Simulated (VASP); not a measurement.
# CrSeS in VASP: settings compared

The runs below take CrSeS through single point, with LDA, PBEsol, PBE.

Program: VASP 6.6.1. These are calculated values, not measurements. Logs are shortened: lines on timing, memory, paths and dates and some standing lists are left out, and cuts for length are marked.

## 1. The cell of the first run

The cell holds a slab with vacuum, 3 atoms: a = 3.038 Å, b = 3.038 Å, c = 29.810 Å, α = 90.00°, β = 90.00°, γ = 120.00°.

## 2. Single point, LDA

INCAR

```
PREC = Accurate ; ENCUT = 520
EDIFF = 1E-6 ; ISMEAR = -1
SIGMA = 0.02 ; LREAL = False
LASPH = True ; NELM = 80
ALGO = Normal ; ISIF = 2
LWAVE = False ; LCHARG = True
LDIPOL = True ; IDIPOL = 3
DIPOL = 0.5 0.5 0.302 ; GGA = CA
LELF = True ; LVHAR = True
LVACPOTAV = True ; NBANDS = 19
```

KPOINTS

```
Automatic mesh
0
Gamma
  12 12 1
```

POSCAR

```
CrSeS
1.0
    3.0383515297      0.0000000000      0.0000000000
   -1.5191757648      2.6312896104      0.0000000000
    0.0000000000      0.0000000000     29.8097977360
Cr S Se
1 1 1
Direct
    0.0000000000      0.0000000000      0.3046373193
    0.3333333333      0.6666666667      0.3517187485
    0.6666666667      0.3333333333      0.2493864078
```

Potentials or basis: VASP PAW LDA potentials, release 64 (Cr_pv, S, Se).

Command:

```
$ cat potpaw_LDA.64/Cr_pv/POTCAR potpaw_LDA.64/S/POTCAR potpaw_LDA.64/Se/POTCAR > POTCAR
$ mpirun -np 1 vasp_std > vasp.out
```

OUTCAR:

```text
PREC = Accurate
   ENCUT = 520
   EDIFF = 1E-6
   ISMEAR = -1
   LREAL = False
   LASPH = True
   NELM = 80
   ISIF = 2
   GGA = CA

 ion  position               nearest neighbor table
   1  0.000  0.000  0.305-   2 2.25   2 2.25   2 2.25   3 2.41   3 2.41   3 2.41
   2  0.333  0.667  0.352-   1 2.25   1 2.25   1 2.25
   3  0.667  0.333  0.249-   1 2.41   1 2.41   1 2.41

  LATTYP: Found a hexagonal cell.
 ALAT       =     3.0383515297
 C/A-ratio  =     9.8111747257

  Lattice vectors:

 A1 = (   3.0383515297,   0.0000000000,   0.0000000000)
 A2 = (  -1.5191757648,   2.6312896104,   0.0000000000)
 A3 = (   0.0000000000,   0.0000000000,  29.8097977360)

Analysis of symmetry for initial positions (statically):
=====================================================================
 Subroutine PRICEL returns:
 Original cell was already a primitive cell.

 Routine SETGRP: Setting up the symmetry group for a
 hexagonal supercell.

 Subroutine GETGRP returns: Found  6 space group operations
 (whereof  6 operations were pure point group operations)
 out of a pool of 24 trial point group operations.

The static configuration has the point symmetry C_3v.

Analysis of symmetry for dynamics (positions and initial velocities):
=====================================================================
 Subroutine PRICEL returns:
 Original cell was already a primitive cell.

 Routine SETGRP: Setting up the symmetry group for a
 hexagonal supercell.

 Subroutine GETGRP returns: Found  6 space group operations
 (whereof  6 operations were pure point group operations)
 out of a pool of 24 trial point group operations.

The dynamic configuration has the point symmetry C_3v.

 Subroutine INISYM returns: Found  6 space group operations
 (whereof  6 operations are pure point group operations),
 and found     1 'primitive' translations

----------------------------------------------------------------------------------------

                                     Primitive cell

  volume of cell :     238.3229

  direct lattice vectors                    reciprocal lattice vectors
     3.038351530  0.000000000  0.000000000     0.329125840  0.190020892  0.000000000
    -1.519175765  2.631289610  0.000000000     0.000000000  0.380041785  0.000000000
     0.000000000  0.000000000 29.809797736     0.000000000  0.000000000  0.033546018

[... 78 lines left out ...]
   NELM   =     80;   NELMIN=  2; NELMDL= -5     # of ELM steps
   EDIFF  = 0.1E-05   stopping-criterion for ELM
   LREAL  =      F    real-space projection
   EDIFFG = 0.1E-04   stopping-criterion for IOM
   NSW    =      0    number of steps for IOM
   IBRION =     -1    ionic relax: 0-MD 1-quasi-New 2-CG
   NFREE  =      0    steps in history (QN), initial steepest desc. (CG)
   ISIF   =      2    stress and relaxation
   ISYM   =      2    0-nonsym 1-usesym 2-fastsym
   POTIM  = 0.5000    time-step for ionic-motion
   TEBEG  =    0.0;   TEEND  =   0.0 temperature during run
   PSTRESS=    0.0 pullay stress
   NELECT =      24.0000    total number of electrons
   NUPDOWN=      -1.0000    fix difference up-down
   EMIN   =  10.00;   EMAX   =-10.00  energy-range for DOS
   EFERMI =   0.00;   METHOD = LEGACY
   ISMEAR =    -1;   SIGMA  =   0.02  broadening in eV -4-tet -1-fermi 0-gaus
   EFERMI_NEDOS =   21; number of points for ismear=-14 and -15
   IALGO  =     38    algorithm
   IMIX   =      4    mixing-type and parameters
     AMIX     =   0.40;   BMIX     =  1.00
     AMIX_MAG =   1.60;   BMIX_MAG =  1.00
  volume/ion in A,a.u.               =      79.44       536.09
  Fermi-wavevector in a.u.,A,eV,Ry     =   0.761652  1.439314  7.892930  0.580114
  Thomas-Fermi vector in A             =   1.860939
   LORBIT       =      0    0 simple, 1 ext, 2 COOP (PROOUT), +10 PAW based schemes
   GGA     = CA    functional components
   LHFCALC =     F    Hartree Fock is set to
   AEXX    =    0.0000 exact exchange contribution
   IVDW    =     0    specifies the selected vdW correction
   LEPSILON=     F    determine dielectric tensor
   LRPA    =     F    only Hartree local field effects (RPA)
 non-spin polarized calculation
  energy-cutoff  :      520.00
  volume of cell :      238.32
 maximum number of plane-waves:      6467
 NGX is ok and might be reduce to    24
   NGX = 11   NGY = 11   NGZ =111

 number of electron      24.0000009 magnetization

 dipolmoment           0.000000      0.000000      0.031105 electrons x Angstroem

 Free energy of the ion-electron system (eV)
  ---------------------------------------------------
  ext. energy  EPLUGINS =         0.00000000
  ---------------------------------------------------
  free energy    TOTEN  =       -20.86241953 eV

  energy without entropy =      -20.86104979  energy(sigma->0) =      -20.86173466

 E-fermi :  -2.4832     XC(G=0):  -2.7245

 val. band max:       -2.6650514836   @ k =   0.3333   0.2500   0.0000
 cond. band min:      -2.4607011057   @ k =   0.2500   0.2500   0.0000
 fundamental gap:      0.2043503780
 Fermi energy:        -2.4831648070

 k-point     1 :       0.0000    0.0000    0.0000
  band No.  band energies     occupation
      1     -45.6840      2.00000
      2     -45.6712      2.00000
      3     -45.6712      2.00000
      4     -18.3745      2.00000
      5     -16.9478      2.00000
      6      -8.9879      2.00000
[... 395 lines left out ...]
      6      -8.3253      2.00000
[... 11 lines left out ...]
     18       3.6528      0.00000
     19       4.8950      0.00000

------------------------ aborting loop because EDIFF is reached ----------------------------------------

  FORCE on cell =-STRESS in cart. coord.  units (eV):
  Direction    XX          YY          ZZ          XY          YZ          ZX
  --------------------------------------------------------------------------------------
  -------------------------------------------------------------------------------------
  Total        0.0095530      0.0095530      0.0394092      0.0000000      0.0000000     -0.0000000
  in kB        0.0642220      0.0642220      0.2649370      0.0000000      0.0000000     -0.0000000
  external PRESSURE =       0.1311270 kB  Pullay stress =       0.0000000 kB

 VOLUME and BASIS-vectors are now :
 -----------------------------------------------------------------------------
  energy-cutoff  :      520.00
  volume of cell :      238.32
      direct lattice vectors                 reciprocal lattice vectors
     3.038351530  0.000000000  0.000000000     0.329125840  0.190020892  0.000000000
    -1.519175765  2.631289610  0.000000000     0.000000000  0.380041785  0.000000000
     0.000000000  0.000000000 29.809797736     0.000000000  0.000000000  0.033546018

 POSITION                                       TOTAL-FORCE (eV/Angst)
 -----------------------------------------------------------------------------------
      0.00000      0.00000      9.08118        -0.000000     -0.000000      0.036355
     -0.00000      1.75419     10.48466         0.000000      0.000000     -0.001871
      1.51918      0.87710      7.43416         0.000000      0.000000     -0.034484
 -----------------------------------------------------------------------------------
    total drift:                               -0.000000      0.000000     -0.000006

  FREE ENERGIE OF THE ION-ELECTRON SYSTEM (eV)
  ---------------------------------------------------
  free  energy   TOTEN  =       -20.8624195329 eV

  energy  without entropy=      -20.8610497943  energy(sigma->0) =      -20.86173466

 vacuum level on the upper side and lower side of the slab         2.901         2.197
```

stdout:

```text
POSCAR found type information on POSCAR CrS Se
 POSCAR found :  3 types and       3 ions
 scaLAPACK will be used
 LDA part: xc-table for (Slater(with rela. corr.)+CA(PZ))
 , standard interpolation
 POSCAR, INCAR and KPOINTS ok, starting setup
 FFT: planning ... GRIDC
 FFT: planning ... GRID_SOFT
 FFT: planning ... GRID
 WAVECAR not read
 entering main loop
 -----------------------------------------------------------------------------
|                                                                             |
|           W    W    AA    RRRRR   N    N  II  N    N   GGGG   !!!           |
|           W    W   A  A   R    R  NN   N  II  NN   N  G    G  !!!           |
|           W    W  A    A  R    R  N N  N  II  N N  N  G       !!!           |
|           W WW W  AAAAAA  RRRRR   N  N N  II  N  N N  G  GGG   !            |
|           WW  WW  A    A  R   R   N   NN  II  N   NN  G    G                |
|           W    W  A    A  R    R  N    N  II  N    N   GGGG   !!!           |
|                                                                             |
|     Did not find any points to average over, which means that no vacuum     |
|     field-free region was found. Please increase the size of  your cell     |
|     in the dimension of the dipole correction to obtain accurate            |
|     workfunction values.                                                    |
|                                                                             |
 -----------------------------------------------------------------------------
```

Wall time 3.4 min (1 thread of Intel Xeon Platinum 8488C (Sapphire Rapids), shared host); peak memory 0.33 GiB.

What came out:

```yaml
Free_energy: -20.8624 eV
Largest_force: 0.036 eV/Å
Band_gap_on_the_k_mesh: zero (filled and empty bands overlap)
```

Forces on the atoms (eV/Å):
```
Cr   0.000  0.000  0.036
S    0.000  0.000 -0.002
Se   0.000  0.000 -0.034
```

Caveat: the run has no spin polarisation.

## 3. Single point, PBEsol

This run uses another cell than the first one, of 81.08 Å³/atom, 1.021 times its volume.

INCAR

```
SYSTEM = CrSeS
  ALGO = Normal
  DIPOL = 0.5 0.5 0.302
  EDIFF = 1E-7
  ENCUT = 520
  GGA = PS
  IDIPOL = 3
  ISIF = 2
  ISMEAR = -1
  LASPH = .True.
  LCHARG = .False.
  LDIPOL = .True.
  LREAL = .False.
  LWAVE = .False.
  NBANDS = 19
  NELM = 100
  PREC = Accurate
  SIGMA = 0.02
```

KPOINTS

```
k-points
0
Gamma
  12 12 1
  0 0 0
```

POSCAR

```
CrSeS
1.0
    3.0695116812      0.0000000000      0.0000000000
   -1.5347558406      2.6582750931      0.0000000000
    0.0000000000      0.0000000000     29.8097977360
Cr S Se
1 1 1
Direct
    0.0000000000      0.0000000000      0.3046699425
    0.3333333333      0.6666666667      0.3519266600
    0.6666666667      0.3333333333      0.2491458731
```

Potentials or basis: VASP PAW PBE potentials, release 64 (Cr_pv, S, Se).

Command:

```
$ cat potpaw_PBE.64/Cr_pv/POTCAR potpaw_PBE.64/S/POTCAR potpaw_PBE.64/Se/POTCAR > POTCAR
$ mpirun -np 1 vasp_std > vasp.out
```

It took 3.7 min on 1 thread of Intel Xeon Platinum 8488C (Sapphire Rapids), shared host; peak memory 0.39 GiB.

It converged, with:

| Property | Result |
| --- | --- |
| Free energy | -19.8917 eV |
| Largest force | 0.027 eV/Å |
| Band gap on the k mesh | zero (band 12 reaches -2.36 eV, above the bottom of band 13 at -2.36 eV) |

Forces in eV/Å, atoms in the order of the input:
```
Cr   0.000  0.000  0.027
S    0.000  0.000 -0.009
Se   0.000  0.000 -0.017
```

Levels at points of the mesh, in eV from the Fermi level:
| k point | band 9 | band 10 | band 11 | band 12 | band 13 | band 14 | band 15 | band 16 |
| --- | --- | --- | --- | --- | --- | --- | --- | --- |
| (0.00, 0.00, 0.00) | -2.96 | -0.84 | -0.84 | -0.77 | 1.11 | 1.11 | 3.29 | 3.29 |
| (0.50, 0.00, 0.00) | -3.28 | -3.01 | -1.58 | -1.10 | 0.24 | 0.69 | 2.70 | 2.71 |

Caveat: the PAW data sets were made with another functional, which shifts forces and pressure a little; the run has no spin polarisation. With open d or f shells a metallic result of PBEsol can be an artefact of self-interaction; +U or a hybrid may open a gap.

## 4. Single point, PBE

This run uses another cell than the first one, of 84.88 Å³/atom, 1.068 times its volume.

INCAR

```
SYSTEM = CrSeS
PREC     = Accurate       ! precision mode
ENCUT    = 520            ! plane-wave cutoff, eV
EDIFF    = 1E-6           ! SCF threshold, eV
ISMEAR   = -1             ! smearing method
SIGMA    = 0.02           ! smearing width, eV
LREAL    = .False.        ! projectors in reciprocal space
LASPH    = .True.         ! aspherical terms in the spheres
NELM     = 100            ! most SCF steps
ALGO     = Normal         ! electronic algorithm
ISIF     = 2              ! what is computed and relaxed
LWAVE    = .False.        ! write WAVECAR
LCHARG   = .False.        ! write CHGCAR
LDIPOL   = .True.       
IDIPOL   = 3            
DIPOL    = 0.5 0.5 0.302
GGA      = PE             ! functional
NBANDS   = 19             ! bands
```

KPOINTS

```
regular mesh
0
Gamma
  12 12 1
  0 0 0
```

POSCAR

```
CrSeS
1.0
    3.1405760111      0.0000000000      0.0000000000
   -1.5702880055      2.7198186081      0.0000000000
    0.0000000000      0.0000000000     29.8097977360
Cr S Se
1 1 1
Direct
    0.0000000000      0.0000000000      0.3047403499
    0.3333333333      0.6666666667      0.3517217541
    0.6666666667      0.3333333333      0.2492803716
```

Command:

```
$ cat potpaw_PBE.64/Cr_pv/POTCAR potpaw_PBE.64/S/POTCAR potpaw_PBE.64/Se/POTCAR > POTCAR
$ mpirun -np 1 vasp_std > vasp.out
```

Run time: 3.4 min. Hardware: 1 thread of Intel Xeon Platinum 8488C (Sapphire Rapids), shared host; peak memory 0.39 GiB.

It converged, with:

| Quantity | Value |
| --- | --- |
| Free energy | -18.4132 eV |
| Largest force | 0.024 eV/Å |
| Band gap on the k mesh | zero (band 12 reaches -2.44 eV, above the bottom of band 13 at -2.46 eV) |

Forces on the atoms (eV/Å):
```
Cr   0.000  0.000  0.024
S    0.000  0.000 -0.013
Se   0.000  0.000 -0.011
```

Levels at points of the mesh, in eV from the Fermi level:
| k point | band 9 | band 10 | band 11 | band 12 | band 13 | band 14 | band 15 | band 16 |
| --- | --- | --- | --- | --- | --- | --- | --- | --- |
| (0.00, 0.00, 0.00) | -2.91 | -0.86 | -0.86 | -0.63 | 0.82 | 0.82 | 3.01 | 3.01 |
| (0.50, 0.00, 0.00) | -3.24 | -2.93 | -1.44 | -1.24 | 0.10 | 0.57 | 2.52 | 2.56 |

Caveat: the run has no spin polarisation.

## 5. Single point, PBE

This run uses another cell than the first one, of 85.64 Å³/atom, 1.078 times its volume.

INCAR

```
  ALGO = Normal
  DIPOL = 0.5 0.5 0.302
  EDIFF = 1E-7
  ENCUT = 520
  GGA = PE
  IDIPOL = 3
  ISIF = 2
  ISMEAR = -1
  LASPH = True
  LCHARG = False
  LDIPOL = True
  LREAL = False
  LWAVE = False
  NBANDS = 19
  NELM = 100
  PREC = Accurate
  SIGMA = 0.02
```

KPOINTS

```
k-points
0
Gamma
  12 12 1
```

POSCAR

```
CrSeS
1.0
    3.1546734031      0.0000000000      0.0000000000
   -1.5773367015      2.7320273078      0.0000000000
    0.0000000000      0.0000000000     29.8097977360
Cr S Se
1 1 1
Direct
    0.0000000000      0.0000000000      0.3046117854
    0.3333333333      0.6666666667      0.3508380455
    0.6666666667      0.3333333333      0.2502926447
```

Command:

```
$ cat potpaw_PBE.64/Cr_pv/POTCAR potpaw_PBE.64/S/POTCAR potpaw_PBE.64/Se/POTCAR > POTCAR
$ mpirun -np 1 vasp_std > vasp.out
```

Wall time 3.4 min (1 thread of Intel Xeon Platinum 8488C (Sapphire Rapids), shared host); peak memory 0.4 GiB.

It converged, with:

```
Free energy            : -18.4061 eV
Largest force          : 0.315 eV/Å
Band gap on the k mesh : zero (band 12 reaches -2.45 eV, above the bottom of band 13 at -2.47 eV)
```

Forces on the atoms (eV/Å):
```
Cr   0.000  0.000  0.090
S    0.000  0.000  0.225
Se   0.000  0.000 -0.315
```

Levels at points of the mesh, in eV from the Fermi level:
```csv
k point,band 8,band 9,band 10,band 11,band 12,band 13,band 14,band 15,band 16,band 17
"(0.00, 0.00, 0.00)",-3.13,-2.81,-0.91,-0.91,-0.57,0.71,0.71,3.02,3.02,3.93
"(0.50, 0.00, 0.00)",-3.93,-3.34,-2.93,-1.42,-1.35,0.03,0.53,2.56,2.60,5.39
```

Caveat: the run has no spin polarisation. Spin polarisation is off, so any magnetic state and its effect on volume and gap are missing.

## 6. The runs side by side

```csv
level,potentials or basis,cell,gap on the mesh (eV),largest force (eV/Å)
LDA,"VASP PAW LDA potentials, release 64 (Cr_pv, S, Se)","a = 3.038, b = 3.038, c = 29.810 Å, angles 90.0, 90.0, 120.0°, 3 atoms",none,0.04
PBEsol,"VASP PAW PBE potentials, release 64 (Cr_pv, S, Se)","a = 3.070, b = 3.070, c = 29.810 Å, angles 90.0, 90.0, 120.0°, 3 atoms",none,0.03
PBE,"VASP PAW PBE potentials, release 64 (Cr_pv, S, Se)","a = 3.141, b = 3.141, c = 29.810 Å, angles 90.0, 90.0, 120.0°, 3 atoms",none,0.02
PBE,"VASP PAW PBE potentials, release 64 (Cr_pv, S, Se)","a = 3.155, b = 3.155, c = 29.810 Å, angles 90.0, 90.0, 120.0°, 3 atoms",none,0.32
```

Alike in all rows: task single point; no spin polarisation; k mesh 12 × 12 × 1; cutoff (eV) 520; smearing fermi-dirac 0.02 eV.

Caveats: the run has no spin polarisation; the PAW data sets were made with another functional, which shifts forces and pressure a little (some runs).

Total energies depend on the potentials used, so only differences within one code and one set of settings carry meaning.
